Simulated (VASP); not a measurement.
# Fe2Co3 (P6_3/mmc) in VASP: notebook, part 3 of 3

VASP 6.6.1. Earlier steps stand in the parts before.

## Step 4: Relaxation of cell and atoms, PBE, collinear spin, ferrimagnetic start

Contents of INCAR:

```
ALGO = Normal
EDIFF = 1E-6
EDIFFG = -0.04
ENCUT = 600
GGA = PE
IBRION = 2
ISIF = 3
ISMEAR = 0
ISPIN = 2
LASPH = True
LCHARG = False
LMAXMIX = 4
LORBIT = 11
LREAL = False
LWAVE = False
MAGMOM = -4 -4 4 4 3 3 -3 3 -3 3
NELM = 150
NSW = 90
PREC = Accurate
SIGMA = 0.1
```

Contents of KPOINTS:

```
k-points
0
Gamma
  6 6 1
```

Contents of POSCAR:

```
Fe2Co3
1.0
    2.5088583700      0.0000000000      0.0000000000
   -1.2544291900      2.1727350800      0.0000000000
    0.0000000000      0.0000000000     19.8302355100
Fe Co
4 6
Direct
    0.3333333300      0.6666666700      0.0500000000
    0.3333333300      0.6666666700      0.4500000000
    0.6666666700      0.3333333300      0.9500000000
    0.6666666700      0.3333333300      0.5500000000
    0.3333333300      0.6666666700      0.6500000000
    0.3333333300      0.6666666700      0.8500000000
    0.3333333300      0.6666666700      0.2500000000
    0.6666666700      0.3333333300      0.7500000000
    0.6666666700      0.3333333300      0.1500000000
    0.6666666700      0.3333333300      0.3500000000
```

Potentials or basis: VASP PAW PBE potentials, release 64 (Fe, Co).

The run is started by

```
$ cat potpaw_PBE.64/Fe/POTCAR potpaw_PBE.64/Co/POTCAR > POTCAR
$ mpirun -np 1 vasp_std > vasp.out
```

OUTCAR:

```text
EDIFF = 1E-6
   EDIFFG = -0.04
   ENCUT = 600
   GGA = PE
   IBRION = 2
   ISIF = 3
   ISMEAR = 0
   ISPIN = 2
   LASPH = True
   LORBIT = 11
   LREAL = False
   NELM = 150
   NSW = 90
   PREC = Accurate

 ion  position               nearest neighbor table
   1  0.333  0.667  0.050-   3 2.46   9 2.46   3 2.46   9 2.46   3 2.46   9 2.46
   2  0.333  0.667  0.450-   4 2.46  10 2.46   4 2.46  10 2.46   4 2.46  10 2.46
   3  0.667  0.333  0.950-   1 2.46   6 2.46   1 2.46   6 2.46   1 2.46   6 2.46
   4  0.667  0.333  0.550-   2 2.46   5 2.46   2 2.46   5 2.46   2 2.46   5 2.46
   5  0.333  0.667  0.650-   4 2.46   8 2.46   4 2.46   8 2.46   4 2.46   8 2.46
   6  0.333  0.667  0.850-   3 2.46   8 2.46   3 2.46   8 2.46   3 2.46   8 2.46
   7  0.333  0.667  0.250-   9 2.46  10 2.46   9 2.46  10 2.46   9 2.46  10 2.46
   8  0.667  0.333  0.750-   5 2.46   6 2.46   5 2.46   6 2.46   5 2.46   6 2.46
   9  0.667  0.333  0.150-   1 2.46   7 2.46   1 2.46   7 2.46   1 2.46   7 2.46
  10  0.667  0.333  0.350-   2 2.46   7 2.46   2 2.46   7 2.46   2 2.46   7 2.46

  LATTYP: Found a hexagonal cell.
 ALAT       =     2.5088583700
 C/A-ratio  =     7.9040872722

  Lattice vectors:

 A1 = (   2.5088583700,   0.0000000000,   0.0000000000)
 A2 = (  -1.2544291900,   2.1727350800,   0.0000000000)
 A3 = (   0.0000000000,   0.0000000000,  19.8302355100)

Analysis of symmetry for initial positions (statically):
=====================================================================
 Subroutine PRICEL returns:
 Original cell was already a primitive cell.

 Routine SETGRP: Setting up the symmetry group for a
 hexagonal supercell.

 Subroutine GETGRP returns: Found 24 space group operations
 (whereof 12 operations were pure point group operations)
 out of a pool of 24 trial point group operations.

The static configuration has the point symmetry D_3d.
 The point group associated with its full space group is D_6h.

Analysis of symmetry for dynamics (positions and initial velocities):
=====================================================================
 Subroutine PRICEL returns:
 Original cell was already a primitive cell.

 Routine SETGRP: Setting up the symmetry group for a
 hexagonal supercell.

 Subroutine GETGRP returns: Found 24 space group operations
 (whereof 12 operations were pure point group operations)
 out of a pool of 24 trial point group operations.

The dynamic configuration has the point symmetry D_3d.
 The point group associated with its full space group is D_6h.

Analysis of structural, dynamic, and magnetic symmetry:
=====================================================================
 Subroutine PRICEL returns:
 Original cell was already a primitive cell.

 Routine SETGRP: Setting up the symmetry group for a
 hexagonal supercell.

 Subroutine GETGRP returns: Found  6 space group operations
 (whereof  6 operations were pure point group operations)
 out of a pool of 24 trial point group operations.

The overall configuration has the point symmetry C_3v.

 Subroutine INISYM returns: Found  6 space group operations
 (whereof  6 operations are pure point group operations),
 and found     1 'primitive' translations

----------------------------------------------------------------------------------------

                                     Primitive cell

  volume of cell :     108.0963

[... 85 lines left out ...]
   NELM   =    150;   NELMIN=  2; NELMDL= -5     # of ELM steps
   EDIFF  = 0.1E-05   stopping-criterion for ELM
   LREAL  =      F    real-space projection
   EDIFFG = -.4E-01   stopping-criterion for IOM
   NSW    =     90    number of steps for IOM
   IBRION =      2    ionic relax: 0-MD 1-quasi-New 2-CG
   NFREE  =      1    steps in history (QN), initial steepest desc. (CG)
   ISIF   =      3    stress and relaxation
   ISYM   =      2    0-nonsym 1-usesym 2-fastsym
   POTIM  = 0.5000    time-step for ionic-motion
   TEBEG  =    0.0;   TEEND  =   0.0 temperature during run
   PSTRESS=    0.0 pullay stress
   NELECT =      86.0000    total number of electrons
   NUPDOWN=      -1.0000    fix difference up-down
   EMIN   =  10.00;   EMAX   =-10.00  energy-range for DOS
   EFERMI =   0.00;   METHOD = LEGACY
   ISMEAR =     0;   SIGMA  =   0.10  broadening in eV -4-tet -1-fermi 0-gaus
   EFERMI_NEDOS =   21; number of points for ismear=-14 and -15
   IALGO  =     38    algorithm
   IMIX   =      4    mixing-type and parameters
     AMIX     =   0.40;   BMIX     =  1.00
     AMIX_MAG =   1.60;   BMIX_MAG =  1.00
  volume/ion in A,a.u.               =      10.81        72.95
  Fermi-wavevector in a.u.,A,eV,Ry     =   1.516948  2.866616 31.308795  2.301131
  Thomas-Fermi vector in A             =   2.626269
   LORBIT       =     11    0 simple, 1 ext, 2 COOP (PROOUT), +10 PAW based schemes
   GGA     = PE    functional components
   LHFCALC =     F    Hartree Fock is set to
   AEXX    =    0.0000 exact exchange contribution
   IVDW    =     0    specifies the selected vdW correction
   LEPSILON=     F    determine dielectric tensor
   LRPA    =     F    only Hartree local field effects (RPA)
 conjugate gradient relaxation of ions
 spin polarized calculation
 Gauss-broadening in eV      SIGMA  =   0.10
  energy-cutoff  :      600.00
  volume of cell :      108.10
 maximum number of plane-waves:      3675
 NGX is ok and might be reduce to    20

--------------------------------------- Ionic step        1  -------------------------------------------

 number of electron      86.0000004 magnetization       0.0522017

 number of electron      86.0000004 magnetization      -0.0048785

 Free energy of the ion-electron system (eV)
  ---------------------------------------------------
  ext. energy  EPLUGINS =         0.00000000
  ---------------------------------------------------
  free energy    TOTEN  =       -74.75555244 eV

  energy without entropy =      -74.71029735  energy(sigma->0) =      -74.73292490

------------------------ aborting loop because EDIFF is reached ----------------------------------------

  FORCE on cell =-STRESS in cart. coord.  units (eV):
  Direction    XX          YY          ZZ          XY          YZ          ZX
  --------------------------------------------------------------------------------------
  -------------------------------------------------------------------------------------
  Total       -2.4035363     -2.4035363      3.9888224      0.0000000      0.0000000      0.0000000
  in kB      -35.6246393    -35.6246392     59.1213706      0.0000001      0.0000000      0.0000000
  external PRESSURE =      -4.0426360 kB  Pullay stress =       0.0000000 kB
[... 169 lines left out ...]
 number of electron      86.0000005 magnetization      -0.0000021

 number of electron      86.0000005 magnetization       0.0000019

 Free energy of the ion-electron system (eV)
  ---------------------------------------------------
  ext. energy  EPLUGINS =         0.00000000
  ---------------------------------------------------
  free energy    TOTEN  =       -74.84148805 eV

  energy without entropy =      -74.80881968  energy(sigma->0) =      -74.82515387

 E-fermi :   8.7569     XC(G=0): -13.4214

 val. band max:        8.7360105048   @ k =   0.3333   0.3333   0.0000
 cond. band min:       8.8040680205   @ k =   0.1667   0.1667   0.0000
 fundamental gap:      0.0680575157
 Fermi energy:         8.7568540035

 spin component 1

 k-point     1 :       0.0000    0.0000    0.0000
  band No.  band energies     occupation
      1      -0.1027      1.00000
      2       0.2514      1.00000
      3       0.3457      1.00000
      4       1.4121      1.00000
      5       1.4255      1.00000
      6       2.8424      1.00000
[... 388 lines left out ...]
     53      14.3320      0.00000
     54      14.5247      0.00000
 Fermi energy:         8.7568540035

 spin component 2

 k-point     1 :       0.0000    0.0000    0.0000
  band No.  band energies     occupation
      1      -0.1027      1.00000
      2       0.2513      1.00000
      3       0.3457      1.00000
      4       1.4121      1.00000
      5       1.4255      1.00000
      6       2.8425      1.00000
[... 425 lines left out ...]
  FREE ENERGIE OF THE ION-ELECTRON SYSTEM (eV)
  ---------------------------------------------------
  free  energy   TOTEN  =       -74.8414880547 eV

  energy  without entropy=      -74.8088196843  energy(sigma->0) =      -74.82515387

 reached required accuracy - stopping structural energy minimisation

 total charge

# of ion       s       p       d       tot
------------------------------------------
    1        0.513   0.573   6.276   7.362
    2        0.513   0.573   6.275   7.361
    3        0.513   0.573   6.275   7.361
    4        0.513   0.573   6.276   7.361
    5        0.493   0.527   7.274   8.294
    6        0.493   0.527   7.274   8.295
    7        0.489   0.528   7.257   8.274
    8        0.489   0.528   7.258   8.274
    9        0.493   0.527   7.274   8.294
   10        0.493   0.527   7.274   8.295
--------------------------------------------------
tot          5.001   5.457  68.713  79.171

 magnetization (x)

# of ion       s       p       d       tot
------------------------------------------
    1       -0.002   0.014  -1.673  -1.661
    2       -0.002   0.014  -1.673  -1.661
    3        0.002  -0.014   1.673   1.661
    4        0.002  -0.014   1.673   1.661
    5       -0.012  -0.052   1.575   1.511
    6       -0.012  -0.052   1.575   1.511
    7        0.017   0.055  -1.715  -1.643
    8       -0.017  -0.055   1.715   1.643
    9        0.012   0.052  -1.575  -1.511
   10        0.012   0.052  -1.575  -1.511
--------------------------------------------------
tot          0.000   0.000  -0.000  -0.000
```

It took 11 min on 1 thread of Intel Xeon 6975P-C (Granite Rapids), shared host; peak memory 0.34 GiB.

What came out:

| Property | Result |
| --- | --- |
| Free energy | -74.8415 eV |
| Relaxed volume | 10.81 Å³/atom |
| Relaxed cell | a = 2.481 Å, b = 2.481 Å, c = 20.276 Å, α = 90.00°, β = 90.00°, γ = 120.00° |
| Space group after relaxing (to 0.1 Å) | P6_3/mmc (No. 194) |
| Energy gained by relaxing | 8.6 meV/atom |
| Ionic steps | 5 |
| Pressure after relaxing | -0.4 GPa |
| Largest force after relaxing | 0.011 eV/Å |
| Band gap on the k mesh | zero (filled and empty bands overlap) |
| Net moment | 0.00 μB per cell |
| Site moments | Fe -1.66, +1.66 (each value once); Co +1.51, -1.64, +1.64, -1.51 (each value once) μB |
| Valence electrons inside the program's atomic spheres | Fe 7.36; Co 8.29, 8.27 (each value once) |

Forces in eV/Å, atoms in the order of the input:
```
Fe   0.000  0.000  0.011
Fe   0.000  0.000 -0.010
Fe   0.000  0.000 -0.010
Fe   0.000  0.000  0.010
Co   0.000  0.000 -0.010
Co   0.000  0.000  0.009
Co   0.000  0.000  0.000
Co   0.000  0.000  0.000
Co   0.000  0.000 -0.010
Co   0.000  0.000  0.009
```

Stress tensor (GPa, compression positive):
```
-0.49  0.00  0.00
 0.00 -0.49  0.00
 0.00  0.00 -0.36
```

Step by step:
```
step  energy change (eV)  largest force (eV/Å)  pressure (GPa)  volume (Å³)
   1              0.0000                0.3716           -0.40       108.10
   2             -0.0854                0.0277            0.44       107.64
   3             -0.0856                0.0353            0.55       107.60
   4             -0.0856                0.0320            0.49       107.61
   5             -0.0859                0.0105           -0.45       108.13
```

Final structure:
```cif
data_structure
_symmetry_space_group_name_H-M 'P 1'
_symmetry_Int_Tables_number 1
_cell_length_a 2.4815
_cell_length_b 2.4815
_cell_length_c 20.2764
_cell_angle_alpha 90.000
_cell_angle_beta 90.000
_cell_angle_gamma 120.000
_cell_volume 108.13
loop_
_atom_site_label
_atom_site_type_symbol
_atom_site_fract_x
_atom_site_fract_y
_atom_site_fract_z
_atom_site_occupancy
Fe1 Fe 0.33333 0.66667 0.04908 1
Fe2 Fe 0.33333 0.66667 0.45092 1
Fe3 Fe 0.66667 0.33333 0.95091 1
Fe4 Fe 0.66667 0.33333 0.54908 1
Co1 Co 0.33333 0.66667 0.65015 1
Co2 Co 0.33333 0.66667 0.84985 1
Co3 Co 0.33333 0.66667 0.25000 1
Co4 Co 0.66667 0.33333 0.75000 1
Co5 Co 0.66667 0.33333 0.15015 1
Co6 Co 0.66667 0.33333 0.34985 1
```

Levels at points of the mesh, in eV from the Fermi level:
Spin up:
| k point | band 42 | band 43 | band 44 | band 45 | band 46 | band 47 |
| --- | --- | --- | --- | --- | --- | --- |
| (0.00, 0.00, 0.00) | -0.84 | -0.84 | -0.75 | -0.75 | -0.42 | -0.42 |
| (0.50, 0.00, 0.00) | 0.49 | 0.62 | 1.02 | 1.22 | 1.24 | 1.25 |
Spin down:
```tsv
k point	band 42	band 43	band 44	band 45	band 46	band 47
(0.00, 0.00, 0.00)	-0.84	-0.84	-0.75	-0.75	-0.42	-0.42
(0.50, 0.00, 0.00)	0.49	0.62	1.02	1.22	1.24	1.25
```

Caveat: the k points lie up to 0.49 Å⁻¹ apart in the final cell, too coarse for converged energies and pressures of a metal.

## Step 5: The runs side by side

| task | cell | cutoff (eV) | gap on the mesh (eV) | pressure (GPa) | moment (μB) | largest force (eV/Å) |
| --- | --- | --- | --- | --- | --- | --- |
| single point | a = 2.509, b = 2.509, c = 19.830 Å, angles 90.0, 90.0, 120.0°, 10 atoms, atomic positions A | 520 | none | -0.3 | 0.00 | 0.37 |
| single point | a = 2.481, b = 2.481, c = 20.277 Å, angles 90.0, 90.0, 120.0°, 10 atoms, atomic positions B | 520 | none | -0.3 | 0.00 | 0.04 |
| relaxation of cell and atoms | relaxed from a = 2.509, b = 2.509, c = 19.830 Å, angles 90.0, 90.0, 120.0°, 10 atoms, atomic positions A | 600 | none | -0.4 | 0.00 | 0.01 |

Alike in all rows: level PBE; potentials or basis VASP PAW PBE potentials, release 64 (Fe, Co); spin collinear, ferrimagnetic start; k mesh 6 × 6 × 1; smearing gaussian 0.1 eV.

Caveats: all runs use coarse meshes.

Absolute energies hang on the potentials; compare differences alone.

The gap in the log of VASP goes by the Fermi energy; the results here count the filled bands.